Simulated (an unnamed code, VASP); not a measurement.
## Ga2As3 in VASP and in the unnamed code

```
CELL_PARAMETERS angstrom
3.15823 1.82340 5.74845
-3.15823 1.82340 5.74845
0.00000 -3.64681 5.74845
ATOMIC_POSITIONS crystal
Ga 0.85218 0.85218 0.85218
Ga 0.64782 0.64782 0.64782
Ga 0.14782 0.14782 0.14782
Ga 0.35218 0.35218 0.35218
As 0.05625 0.44375 0.75000
As 0.75000 0.05625 0.44375
As 0.44375 0.75000 0.05625
As 0.94375 0.55625 0.25000
As 0.25000 0.94375 0.55625
As 0.55625 0.25000 0.94375
```

Alike in both runs: task single point; functional PBE; k mesh 6 × 6 × 6; occupations gaussian, width 0.1 eV; no spin polarisation.

|  | VASP | unnamed code |
| --- | --- | --- |
| version | VASP 6.6.1 | unnamed code |
| potentials or method | VASP PAW PBE potentials, release 64 (Ga_d, As) | scalar-relativistic, plane waves, PAW |
| plane-wave cutoff (eV) | 520 | 420 |
| valence electrons in the cell | 82 | 142 |

|  | VASP | unnamed code | unnamed code less VASP |
| --- | --- | --- | --- |
| gap on the k mesh at the Fermi level (eV) | none | none | - |
| pressure (GPa) | 7.8 | 7.6 | -0.22 |
| traceless stress, the component that is largest in VASP (GPa) | -1.70 | -1.68 | +0.020 |
| rms of the force components (eV/Å) | 0.142 | 0.142 | +0.0003 |

Atom by atom the forces differ by 0.001 eV/Å (rms over components). A gap of «none» marks a metal or a gap that the smearing closes. The functional is the same, so the differences come from potentials, cutoffs and numerics. VASP's potentials hold 82 valence electrons a cell and the unnamed code's 142, so a difference there can come from the potentials and not from the codes.

Cost of the runs:

|  | VASP | unnamed code |
| --- | --- | --- |
| wall time | not given | 16 s |
| run on | 1 core | 1 thread |
| processor | Intel Xeon Platinum 8259CL (Skylake/Cascade Lake) | Intel Xeon 6975P-C (Granite Rapids) |
| launch command | `mpirun -np 1 vasp_std > vasp.out` | `dft run input.yaml --threads 1 --pin off --max-ram 2560MiB --backend cpu --events-out ev --progress --plain --runs-dir out` |

Each run was timed once on a shared host, so it is rough. A time includes anything else that the run computed. The unnamed code was a development build. These times show the scale of the cost.
